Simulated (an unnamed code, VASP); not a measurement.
One calculation of WC, two programs

Contents of INCAR:

```
  PREC = Accurate
  ENCUT = 1300
  EDIFF = 1E-6
  ISMEAR = 0
  SIGMA = 0.15
  LREAL = False
  LASPH = True
  NELM = 120
  ALGO = Normal
  ISIF = 2
  LWAVE = False
  LCHARG = False
  GGA = PS
  NBANDS = 16
  GGA_COMPAT = False
```

KPOINTS

```
Automatic mesh
0
Gamma
  18 18 16
```

File POSCAR:

```
WC
1.0
    2.9005014360      0.0000000000      0.0000000000
   -1.4502507180      2.5119079273      0.0000000000
    0.0000000000      0.0000000000      2.7158400000
W C
1 1
Direct
    0.0000000000      0.0000000000      0.0000000000
    0.6666666667      0.3333333333      0.5000000000
```

Input for the unnamed code:

```yaml
crystal:
  lattice:
    - [2.900501436, 0.0, 0.0]
    - [-1.450250718, 2.5119079273, 0.0]
    - [0.0, 0.0, 2.71584]
  atoms:
    - { symbol: W, position: [0.0, 0.0, 0.0] }
    - { symbol: C, position: [0.6666666667, 0.3333333333, 0.5] }
basis:
  ecutwfc: 420
kpoints:
  mp_grid: { grid: [18, 18, 16] }
hamiltonian:
  xc: pbesol
scf:
  occupations: { method: gaussian, width: 0.15 }
output:
  forces: true
  stress: true
  eigenvalues: true
  write_density: true
  write_potential: true
  elf: true
  volumetric_format: npy
```

Change from the starting cell: strain +0.000 along x and y, -0.040 along z, atoms carried along.

Alike in both runs: task single point; functional PBEsol; k mesh 18 × 18 × 16; occupations gaussian, width 0.15 eV; no spin polarisation.

|  | VASP | unnamed code |
| --- | --- | --- |
| version | VASP 6.6.1 | unnamed code |
| potentials or method | VASP PAW PBE potentials, release 64 (W_sv, C_h) | scalar-relativistic, plane waves, PAW |
| plane-wave cutoff (eV) | 1300 | 420 |
| valence electrons in the cell | 18 | 18 |

|  | VASP | unnamed code | unnamed code less VASP |
| --- | --- | --- | --- |
| gap on the k mesh at the Fermi level (eV) | none | none | - |
| pressure (GPa) | 21.3 | 19.8 | -1.51 |
| traceless stress, the component that is largest in VASP (GPa) | 24.15 | 23.81 | -0.342 |

VASP's potentials were made for PBE, not for PBEsol. A gap of «none» marks a metal or a gap that the smearing closes. With one functional, cell and mesh, what is left measures potentials, basis and numerics.

Neither program's run includes spin-orbit coupling.

How long it took:

- unnamed code: 12 s of wall time on 1 thread of an Arm Neoverse V1, started by `dft run input.yaml --threads 1 --pin off --max-ram 2560MiB --backend cpu --events-out ev --progress --plain --runs-dir out`.

Each run was timed once on a shared host, so it is rough. A run may also have computed things that aren't shown. The unnamed code was a development build.
